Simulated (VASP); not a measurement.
Crystal: PrCuAs2.

```
Pr Cu As
1.0
     4.13580    0.00000    0.00000
    -2.06790    3.58171    0.00000
     0.00000    0.00000    5.79929
Pr Cu As
1 1 2
Direct
  0.00000 0.00000 0.50000
  0.00000 0.00000 0.00000
  0.33333 0.66667 0.24932
  0.66667 0.33333 0.75068
```

The cell was generated, and may not be a known phase.

```yaml
Program: VASP 6.6.1
Task: relaxation of cell and atoms
Functional: PBE
Potentials_or_basis: VASP PAW PBE potentials, release 64 (Pr_3, Cu, As), 4f in core
Cutoff: 600 eV
k_mesh: 6 × 6 × 4
Occupations: gaussian, width 0.1 eV
Spin: no spin polarisation
```

At the start: pressure 9.4 GPa; volume 21.48 Å³/atom.

Problem. How do energy, volume and symmetry change on relaxing?

Solution. Over 11 steps the energy falls by 314.1 meV/atom and the volume is 21.69 Å³/atom (+1.0 %); space group P-3m1 (No. 164, to 0.1 Å) before and after.

The path:
| step | energy change (eV) | largest force (eV/Å) | pressure (GPa) | volume (Å³) |
| --- | --- | --- | --- | --- |
| 1 | 0.0000 | 2.3651 | 9.36 | 85.91 |
| 2 | -0.5491 | 0.7391 | -5.18 | 102.40 |
| 3 | -0.5857 | 1.0141 | -3.04 | 98.71 |
| 4 | -0.8509 | 0.8717 | -2.80 | 95.69 |
| 5 | -1.2407 | 0.0798 | 0.03 | 86.32 |
| 6 | -1.2438 | 0.2222 | -0.65 | 87.49 |
| 7 | -1.2449 | 0.1762 | -0.47 | 87.12 |
| 8 | -1.2535 | 0.0738 | 0.83 | 85.83 |
| 9 | -1.2540 | 0.0938 | 0.60 | 86.06 |
| 10 | -1.2558 | 0.0161 | -0.28 | 87.10 |
| 11 | -1.2563 | 0.0190 | 0.01 | 86.77 |

Final structure:
```cif
data_structure
_symmetry_space_group_name_H-M 'P 1'
_symmetry_Int_Tables_number 1
_cell_length_a 3.9060
_cell_length_b 3.9060
_cell_length_c 6.5669
_cell_angle_alpha 90.000
_cell_angle_beta 90.000
_cell_angle_gamma 120.000
_cell_volume 86.77
loop_
_atom_site_label
_atom_site_type_symbol
_atom_site_fract_x
_atom_site_fract_y
_atom_site_fract_z
_atom_site_occupancy
Pr1 Pr 0.00000 0.00000 0.50000 1
Cu1 Cu 0.00000 0.00000 0.00000 1
As1 As 0.33333 0.66667 0.18958 1
As2 As 0.66667 0.33333 0.81042 1
```

The PBE cell relaxation behind this (4 atoms in its input) needed 6.1 min of wall time on one MPI rank of Intel Xeon Platinum 8488C (Sapphire Rapids). Launch command: `mpirun -np 1 vasp_std > vasp.out`. The host was shared, so the time is rough.
